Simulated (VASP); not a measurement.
# CrSO in VASP: notebook

The runs below take CrSO through single point, with LDA, PBEsol, PBE.

All numbers are computed with VASP 6.6.1; they aren't measurements. Logs are shortened: lines on timing, memory, paths and dates and some standing lists are left out, and cuts for length are marked.

## (1) The cell of the first run

The cell holds a slab with vacuum, 3 atoms: a = 2.836 Å, b = 2.836 Å, c = 29.044 Å, α = 90.00°, β = 90.00°, γ = 120.00°.

## (2) Single point, LDA

Contents of INCAR:

```
PREC = Accurate
ENCUT = 520
EDIFF = 1E-7
ISMEAR = -1
SIGMA = 0.02
LREAL = F
LASPH = T
NELM = 100
ALGO = Normal
ISIF = 2
LWAVE = F
LCHARG = F
LDIPOL = T
IDIPOL = 3
DIPOL = 0.5 0.5 0.310
GGA = CA
NBANDS = 19
```

Contents of KPOINTS:

```
regular mesh
0
Gamma
  12 12 1
```

Contents of POSCAR:

```
CrSO
1.0
    2.8363133358      0.0000000000      0.0000000000
   -1.4181566679      2.4563194019      0.0000000000
    0.0000000000      0.0000000000     29.0441106616
Cr O S
1 1 1
Direct
    0.0000000000      0.0000000000      0.3175104072
    0.3333333333      0.6666666667      0.3489808587
    0.6666666667      0.3333333333      0.2631292108
```

Potentials or basis: VASP PAW LDA potentials, release 64 (Cr_pv, O, S).

Started as:

```bash
$ cat potpaw_LDA.64/Cr_pv/POTCAR potpaw_LDA.64/O/POTCAR potpaw_LDA.64/S/POTCAR > POTCAR
$ mpirun -np 1 vasp_std > vasp.out
```

OUTCAR:

```text
PREC = Accurate
   ENCUT = 520
   EDIFF = 1E-7
   ISMEAR = -1
   LREAL = F
   LASPH = T
   NELM = 100
   ISIF = 2
   GGA = CA

 ion  position               nearest neighbor table
   1  0.000  0.000  0.318-   2 1.88   2 1.88   2 1.88   3 2.28   3 2.28   3 2.28
   2  0.333  0.667  0.349-   1 1.88   1 1.88   1 1.88
   3  0.667  0.333  0.263-   1 2.28   1 2.28   1 2.28

  LATTYP: Found a hexagonal cell.
 ALAT       =     2.8363133358
 C/A-ratio  =    10.2400924098

  Lattice vectors:

 A1 = (   2.8363133358,   0.0000000000,   0.0000000000)
 A2 = (  -1.4181566679,   2.4563194019,   0.0000000000)
 A3 = (   0.0000000000,   0.0000000000,  29.0441106616)

Analysis of symmetry for initial positions (statically):
=====================================================================
 Subroutine PRICEL returns:
 Original cell was already a primitive cell.

 Routine SETGRP: Setting up the symmetry group for a
 hexagonal supercell.

 Subroutine GETGRP returns: Found  6 space group operations
 (whereof  6 operations were pure point group operations)
 out of a pool of 24 trial point group operations.

The static configuration has the point symmetry C_3v.

Analysis of symmetry for dynamics (positions and initial velocities):
=====================================================================
 Subroutine PRICEL returns:
 Original cell was already a primitive cell.

 Routine SETGRP: Setting up the symmetry group for a
 hexagonal supercell.

 Subroutine GETGRP returns: Found  6 space group operations
 (whereof  6 operations were pure point group operations)
 out of a pool of 24 trial point group operations.

The dynamic configuration has the point symmetry C_3v.

 Subroutine INISYM returns: Found  6 space group operations
 (whereof  6 operations are pure point group operations),
 and found     1 'primitive' translations

----------------------------------------------------------------------------------------

                                     Primitive cell

  volume of cell :     202.3472

  direct lattice vectors                    reciprocal lattice vectors
     2.836313336  0.000000000  0.000000000     0.352570355  0.203556589  0.000000000
    -1.418156668  2.456319402  0.000000000     0.000000000  0.407113179  0.000000000
     0.000000000  0.000000000 29.044110662     0.000000000  0.000000000  0.034430388

  length of vectors
     2.836313336  2.836313336 29.044110662     0.407113179  0.407113179  0.034430388

  position of ions in fractional coordinates (direct lattice)
     0.000000000  0.000000000  0.317510407
     0.333333333  0.666666667  0.348980859
     0.666666667  0.333333333  0.263129211

  ion indices of the primitive-cell ions
   primitive index   ion index
                 1           1
                 2           2
                 3           3

----------------------------------------------------------------------------------------

 KPOINTS: regular mesh

Automatic generation of k-mesh.
 Grid dimensions read from file:
 generate k-points for:   12   12    1

 Generating k-lattice:

  Cartesian coordinates                     Fractional coordinates (reciprocal lattice)
     0.029380863  0.016963049  0.000000000     0.083333333  0.000000000  0.000000000
     0.000000000  0.033926098  0.000000000     0.000000000  0.083333333  0.000000000
     0.000000000  0.000000000  0.034430388     0.000000000  0.000000000  1.000000000

  Length of vectors
     0.033926098  0.033926098  0.034430388

  Shift w.r.t. Gamma in fractional coordinates (k-lattice)
     0.000000000  0.000000000  0.000000000

 Subroutine IBZKPT returns following result:
 ===========================================

 Found     19 irreducible k-points:

 Following reciprocal coordinates:
            Coordinates               Weight
  0.000000  0.000000  0.000000      1.000000
  0.083333 -0.000000  0.000000      6.000000
  0.166667  0.000000  0.000000      6.000000
  0.250000  0.000000  0.000000      6.000000
  0.333333  0.000000  0.000000      6.000000
  0.416667 -0.000000  0.000000      6.000000
[... 11 lines left out ...]
  0.333333  0.250000  0.000000     12.000000
  0.333333  0.333333  0.000000      2.000000
   k-points           NKPTS =     19   k-points in BZ     NKDIM =     19   number of bands    NBANDS=     19
   number of dos      NEDOS =    301   number of ions     NIONS =      3
   total plane-waves  NPLWV = 124416
   dimension x,y,z NGX =    24 NGY =   24 NGZ =  216
   dimension x,y,z NGXF=    48 NGYF=   48 NGZF=  432
   ions per type =               1   1   1
   NGX,Y,Z   is equivalent  to a cutoff of  14.07, 14.07, 12.36 a.u.
   NGXF,Y,Z  is equivalent  to a cutoff of  28.13, 28.13, 24.73 a.u.
 SYSTEM =  unknown system
   PREC   = accura    normal or accurate (medium, high low for compatibility)
   ISTART =      0    job   : 0-new  1-cont  2-samecut
   ICHARG =      2    charge: 1-file 2-atom 10-const
   ISPIN  =      1    spin polarized calculation?
   LNONCOLLINEAR =      F non collinear calculations
   LSORBIT =      F    spin-orbit coupling
   LASPH  =      T    aspherical Exc in radial PAW
   ENCUT  =  520.0 eV  38.22 Ry    6.18 a.u.   5.27  5.27 54.00*2*pi/ulx,y,z
   NELM   =    100;   NELMIN=  2; NELMDL= -5     # of ELM steps
   EDIFF  = 0.1E-06   stopping-criterion for ELM
   LREAL  =      F    real-space projection
   EDIFFG = 0.1E-05   stopping-criterion for IOM
   NSW    =      0    number of steps for IOM
   IBRION =     -1    ionic relax: 0-MD 1-quasi-New 2-CG
   NFREE  =      0    steps in history (QN), initial steepest desc. (CG)
   ISIF   =      2    stress and relaxation
   ISYM   =      2    0-nonsym 1-usesym 2-fastsym
   POTIM  = 0.5000    time-step for ionic-motion
   TEBEG  =    0.0;   TEEND  =   0.0 temperature during run
   PSTRESS=    0.0 pullay stress
   NELECT =      24.0000    total number of electrons
   NUPDOWN=      -1.0000    fix difference up-down
   EMIN   =  10.00;   EMAX   =-10.00  energy-range for DOS
   EFERMI =   0.00;   METHOD = LEGACY
   ISMEAR =    -1;   SIGMA  =   0.02  broadening in eV -4-tet -1-fermi 0-gaus
   EFERMI_NEDOS =   21; number of points for ismear=-14 and -15
   IALGO  =     38    algorithm
   IMIX   =      4    mixing-type and parameters
     AMIX     =   0.40;   BMIX     =  1.00
     AMIX_MAG =   1.60;   BMIX_MAG =  1.00
  volume/ion in A,a.u.               =      67.45       455.17
  Fermi-wavevector in a.u.,A,eV,Ry     =   0.804352  1.520005  8.802729  0.646982
  Thomas-Fermi vector in A             =   1.912392
   LORBIT       =      0    0 simple, 1 ext, 2 COOP (PROOUT), +10 PAW based schemes
   GGA     = CA    functional components
   LHFCALC =     F    Hartree Fock is set to
   AEXX    =    0.0000 exact exchange contribution
   IVDW    =     0    specifies the selected vdW correction
   LEPSILON=     F    determine dielectric tensor
   LRPA    =     F    only Hartree local field effects (RPA)
 non-spin polarized calculation
  energy-cutoff  :      520.00
  volume of cell :      202.35
 maximum number of plane-waves:      5484
 NGX is ok and might be reduce to    24
   NGX = 11   NGY = 11   NGZ =109

 dipolmoment           0.000000      0.000000     -0.009894 electrons x Angstroem

 number of electron      23.9999997 magnetization

 dipolmoment           0.000000      0.000000      0.056068 electrons x Angstroem

 Free energy of the ion-electron system (eV)
  ---------------------------------------------------
  ext. energy  EPLUGINS =         0.00000000
  ---------------------------------------------------
  free energy    TOTEN  =       -24.16212581 eV

  energy without entropy =      -24.16170115  energy(sigma->0) =      -24.16191348

 E-fermi :  -3.3149     XC(G=0):  -2.4800

 val. band max:       -3.3151139776   @ k =   0.3333   0.3333   0.0000
 cond. band min:      -3.1584684164   @ k =   0.3333   0.2500   0.0000
 fundamental gap:      0.1566455612
 Fermi energy:        -3.3149064777

 k-point     1 :       0.0000    0.0000    0.0000
  band No.  band energies     occupation
      1     -47.0000      2.00000
      2     -46.9479      2.00000
      3     -46.9479      2.00000
      4     -22.9780      2.00000
      5     -19.0410      2.00000
      6     -10.2882      2.00000
[... 11 lines left out ...]
     18       1.1117      0.00000
     19       1.8636      0.00000

 k-point     2 :       0.0833   -0.0000    0.0000
  band No.  band energies     occupation
      1     -46.9971      2.00000
      2     -46.9687      2.00000
      3     -46.9526      2.00000
      4     -22.9179      2.00000
      5     -18.9331      2.00000
      6     -10.1885      2.00000
[... 11 lines left out ...]
     18       1.1221      0.00000
     19       2.0386      0.00000

 k-point     3 :       0.1667    0.0000    0.0000
  band No.  band energies     occupation
      1     -47.0311      2.00000
      2     -46.9830      2.00000
      3     -46.9656      2.00000
      4     -22.7580      2.00000
      5     -18.6089      2.00000
      6      -9.9726      2.00000
[... 11 lines left out ...]
     18       1.5534      0.00000
     19       2.5590      0.00000

 k-point     4 :       0.2500    0.0000    0.0000
  band No.  band energies     occupation
      1     -47.1104      2.00000
      2     -46.9833      2.00000
      3     -46.9689      2.00000
      4     -22.5510      2.00000
      5     -18.0745      2.00000
      6     -10.0020      2.00000
[... 11 lines left out ...]
     18       2.3821      0.00000
     19       3.4207      0.00000

 k-point     5 :       0.3333    0.0000    0.0000
  band No.  band energies     occupation
      1     -47.1894      2.00000
      2     -47.0010      2.00000
      3     -46.9542      2.00000
      4     -22.3592      2.00000
      5     -17.3733      2.00000
      6     -10.1617      2.00000
[... 11 lines left out ...]
     18       3.3652      0.00000
     19       4.2250      0.00000

 k-point     6 :       0.4167   -0.0000    0.0000
  band No.  band energies     occupation
      1     -47.2467      2.00000
      2     -47.0139      2.00000
      3     -46.9433      2.00000
      4     -22.2291      2.00000
      5     -16.6595      2.00000
      6     -10.8409      2.00000
[... 11 lines left out ...]
     18       2.9628      0.00000
     19       3.8253      0.00000

 k-point     7 :       0.5000    0.0000    0.0000
  band No.  band energies     occupation
      1     -47.2676      2.00000
      2     -47.0186      2.00000
      3     -46.9393      2.00000
      4     -22.1839      2.00000
      5     -16.3151      2.00000
      6     -11.3318      2.00000
[... 11 lines left out ...]
     18       2.5309      0.00000
     19       3.6240      0.00000

 k-point     8 :       0.0833    0.0833    0.0000
  band No.  band energies     occupation
      1     -47.0122      2.00000
      2     -46.9856      2.00000
      3     -46.9625      2.00000
      4     -22.8079      2.00000
      5     -18.7169      2.00000
      6     -10.0173      2.00000
[... 146 lines left out ...]
 k-point    15 :       0.3333    0.1667    0.0000
  band No.  band energies     occupation
      1     -47.2270      2.00000
      2     -47.0603      2.00000
      3     -46.9393      2.00000
      4     -22.1811      2.00000
      5     -16.4204      2.00000
      6     -10.4892      2.00000
[... 11 lines left out ...]
     18       3.3988      0.00000
     19       5.6194      0.00000

 k-point    16 :       0.4167    0.1667    0.0000
  band No.  band energies     occupation
      1     -47.2407      2.00000
      2     -47.0688      2.00000
      3     -46.9359      2.00000
      4     -22.1423      2.00000
      5     -16.1095      2.00000
      6     -10.9115      2.00000
[... 11 lines left out ...]
     18       3.0403      0.00000
     19       6.2998      0.00000

 k-point    17 :       0.2500    0.2500    0.0000
  band No.  band energies     occupation
      1     -47.2078      2.00000
      2     -47.0798      2.00000
      3     -46.9394      2.00000
      4     -22.1802      2.00000
      5     -16.4531      2.00000
      6      -9.9499      2.00000
[... 11 lines left out ...]
     18       3.8345      0.00000
     19       5.5838      0.00000

 k-point    18 :       0.3333    0.2500    0.0000
  band No.  band energies     occupation
      1     -47.2114      2.00000
      2     -47.1116      2.00000
      3     -46.9340      2.00000
      4     -22.1187      2.00000
      5     -15.9904      2.00000
      6     -10.3617      2.00000
[... 11 lines left out ...]
     18       3.6282      0.00000
     19       5.7600      0.00000

 k-point    19 :       0.3333    0.3333    0.0000
  band No.  band energies     occupation
      1     -47.1872      2.00000
      2     -47.1489      2.00000
      3     -46.9321      2.00000
      4     -22.0963      2.00000
      5     -15.8191      2.00000
      6     -10.0127      2.00000
[... 11 lines left out ...]
     18       4.0389      0.00000
     19       4.9016      0.00000

------------------------ aborting loop because EDIFF is reached ----------------------------------------

 vacuum level on the upper side and lower side of the slab       (xc-potential included)         0.705        -0.725

  FORCE on cell =-STRESS in cart. coord.  units (eV):
  Direction    XX          YY          ZZ          XY          YZ          ZX
  --------------------------------------------------------------------------------------
  -------------------------------------------------------------------------------------
  Total        0.1543439      0.1543439      0.0546895      0.0000000      0.0000000     -0.0000000
  in kB        1.2220895      1.2220895      0.4330297      0.0000000      0.0000000     -0.0000000
  external PRESSURE =       0.9590696 kB  Pullay stress =       0.0000000 kB

 VOLUME and BASIS-vectors are now :
 -----------------------------------------------------------------------------
  energy-cutoff  :      520.00
  volume of cell :      202.35
      direct lattice vectors                 reciprocal lattice vectors
     2.836313336  0.000000000  0.000000000     0.352570355  0.203556589  0.000000000
    -1.418156668  2.456319402  0.000000000     0.000000000  0.407113179  0.000000000
     0.000000000  0.000000000 29.044110662     0.000000000  0.000000000  0.034430388

 POSITION                                       TOTAL-FORCE (eV/Angst)
 -----------------------------------------------------------------------------------
      0.00000      0.00000      9.22181         0.000000     -0.000000     -0.080992
     -0.00000      1.63755     10.13584        -0.000000      0.000000      0.087521
      1.41816      0.81877      7.64235        -0.000000      0.000000     -0.006530
 -----------------------------------------------------------------------------------
    total drift:                               -0.000000      0.000000      0.000120

  FREE ENERGIE OF THE ION-ELECTRON SYSTEM (eV)
  ---------------------------------------------------
  free  energy   TOTEN  =       -24.1621258099 eV

  energy  without entropy=      -24.1617011521  energy(sigma->0) =      -24.16191348

 vacuum level on the upper side and lower side of the slab         3.070         1.613
```

It took 5.7 min on 1 thread of Oxide Virtual Turin-like, shared host; peak memory 0.28 GiB.

What came out:

| Quantity | Value |
| --- | --- |
| Free energy | -24.1621 eV |
| Largest force | 0.088 eV/Å |
| Band gap on the k mesh | zero (bands 12 and 13 overlap by 0.24 eV) |

Forces in eV/Å, atoms in the order of the input:
```
Cr   0.000  0.000 -0.081
O    0.000  0.000  0.088
S    0.000  0.000 -0.007
```

Caveat: the run has no spin polarisation; semilocal functionals often make such compounds metallic where correlation or magnetic order opens a gap, which also shifts bond lengths.

## (3) Single point, PBEsol

This run uses another cell than the first one.

Contents of INCAR:

```
PREC = Accurate
ENCUT = 520
EDIFF = 1E-7
ISMEAR = -1
SIGMA = 0.02
LREAL = False
LASPH = True
NELM = 80
ALGO = Normal
ISIF = 2
LWAVE = False
LCHARG = False
LDIPOL = True
IDIPOL = 3
DIPOL = 0.5 0.5 0.310
GGA = PS
NBANDS = 19
```

Contents of KPOINTS:

```
Automatic mesh
0
Gamma
  12 12 1
```

Contents of POSCAR:

```
CrSO
1.0
    2.8621459321      0.0000000000      0.0000000000
   -1.4310729660      2.4786910865      0.0000000000
    0.0000000000      0.0000000000     29.0441106616
Cr O S
1 1 1
Direct
    0.0000000000      0.0000000000      0.3174176961
    0.3333333333      0.6666666667      0.3493025136
    0.6666666667      0.3333333333      0.2629002670
```

Potentials or basis: VASP PAW PBE potentials, release 64 (Cr_pv, O, S).

Started as:

```bash
$ cat potpaw_PBE.64/Cr_pv/POTCAR potpaw_PBE.64/O/POTCAR potpaw_PBE.64/S/POTCAR > POTCAR
$ mpirun -np 1 vasp_std > vasp.out
```

It took 6.6 min on 1 thread of Oxide Virtual Turin-like, shared host; peak memory 0.34 GiB.

The run converged. Its results:

* Free energy: -22.9904 eV
* Largest force: 0.041 eV/Å
* Band gap on the k mesh: zero (bands 12 and 13 overlap by 0.16 eV)

Forces in eV/Å, atoms in the order of the input:
```
Cr   0.000  0.000 -0.041
O    0.000  0.000  0.038
S    0.000  0.000  0.003
```

Levels at points of the mesh, in eV from the Fermi level:
| k point | band 10 | band 11 | band 12 | band 13 | band 14 | band 15 |
| --- | --- | --- | --- | --- | --- | --- |
| (0.00, 0.00, 0.00) | -0.90 | -0.90 | 0.16 | 0.16 | 0.22 | 3.33 |
| (0.50, 0.00, 0.00) | -3.70 | -1.92 | -0.85 | 0.29 | 0.44 | 2.74 |

Caveat: the PAW data sets were made with another functional, which shifts forces and pressure a little; the run has no spin polarisation; semilocal functionals often make such compounds metallic where correlation or magnetic order opens a gap, which also shifts bond lengths. With open d or f shells a metallic result of PBEsol can be an artefact of self-interaction; +U or a hybrid may open a gap.

## (4) Single point, PBE

This run uses another cell than the first one.

Contents of INCAR:

```
SYSTEM = CrSO
  PREC = Accurate
  ENCUT = 520
  EDIFF = 1E-6
  ISMEAR = -1
  SIGMA = 0.02
  LREAL = .False.
  LASPH = .True.
  NELM = 100
  ALGO = Normal
  ISIF = 2
  LWAVE = .False.
  LCHARG = .False.
  LDIPOL = .True.
  IDIPOL = 3
  DIPOL = 0.5 0.5 0.310
  GGA = PE
  NBANDS = 19
```

Contents of KPOINTS:

```
Automatic mesh
0
Gamma
  12 12 1
  0 0 0
```

Contents of POSCAR:

```
CrSO
1.0
    2.9204807909      0.0000000000      0.0000000000
   -1.4602403954      2.5292105561      0.0000000000
    0.0000000000      0.0000000000     29.0441106616
Cr O S
1 1 1
Direct
    0.0000000000      0.0000000000      0.3175900982
    0.3333333333      0.6666666667      0.3489584052
    0.6666666667      0.3333333333      0.2630719733
```

Started as:

```bash
$ cat potpaw_PBE.64/Cr_pv/POTCAR potpaw_PBE.64/O/POTCAR potpaw_PBE.64/S/POTCAR > POTCAR
$ mpirun -np 1 vasp_std > vasp.out
```

Wall time 5.3 min (1 thread of Oxide Virtual Turin-like, shared host); peak memory 0.32 GiB.

The run converged. Its results:

```yaml
Free_energy: -21.5516 eV
Largest_force: 0.054 eV/Å
Band_gap_on_the_k_mesh: zero (bands 12 and 13 overlap by 0.08 eV)
```

Forces in eV/Å, atoms in the order of the input:
```
Cr   0.000  0.000 -0.054
O    0.000  0.000  0.043
S    0.000  0.000  0.011
```

Levels at points of the mesh, in eV from the Fermi level:
```csv
k point,band 8,band 9,band 10,band 11,band 12,band 13,band 14,band 15,band 16,band 17
"(0.00, 0.00, 0.00)",-5.31,-3.61,-0.83,-0.83,0.08,0.08,0.31,3.18,3.18,4.23
"(0.50, 0.00, 0.00)",-4.93,-4.45,-3.51,-1.92,-0.67,0.24,0.39,2.63,2.70,6.00
```

Caveat: the run has no spin polarisation; semilocal functionals often make such compounds metallic where correlation or magnetic order opens a gap, which also shifts bond lengths. Spin polarisation is off, so any magnetic state and its effect on volume and gap are missing.

## (5) Summary

```tsv
level	potentials or basis	cell	gap on the mesh (eV)	largest force (eV/Å)
LDA	VASP PAW LDA potentials, release 64 (Cr_pv, O, S)	a = 2.836, b = 2.836, c = 29.044 Å, angles 90.0, 90.0, 120.0°, 3 atoms, atomic positions A	none	0.09
PBEsol	VASP PAW PBE potentials, release 64 (Cr_pv, O, S)	a = 2.862, b = 2.862, c = 29.044 Å, angles 90.0, 90.0, 120.0°, 3 atoms, atomic positions B	none	0.04
PBE	VASP PAW PBE potentials, release 64 (Cr_pv, O, S)	a = 2.920, b = 2.920, c = 29.044 Å, angles 90.0, 90.0, 120.0°, 3 atoms, atomic positions C	none	0.05
```

Alike in all rows: task single point; no spin polarisation; k mesh 12 × 12 × 1; cutoff (eV) 520; smearing fermi-dirac 0.02 eV.

Caveats: the run has no spin polarisation; semilocal functionals often make such compounds metallic where correlation or magnetic order opens a gap, which also shifts bond lengths; the PAW data sets were made with another functional, which shifts forces and pressure a little (at least some runs).

Absolute energies hang on the potentials; compare differences alone.

The gap in the log of VASP goes by the Fermi energy; the results here count the filled bands.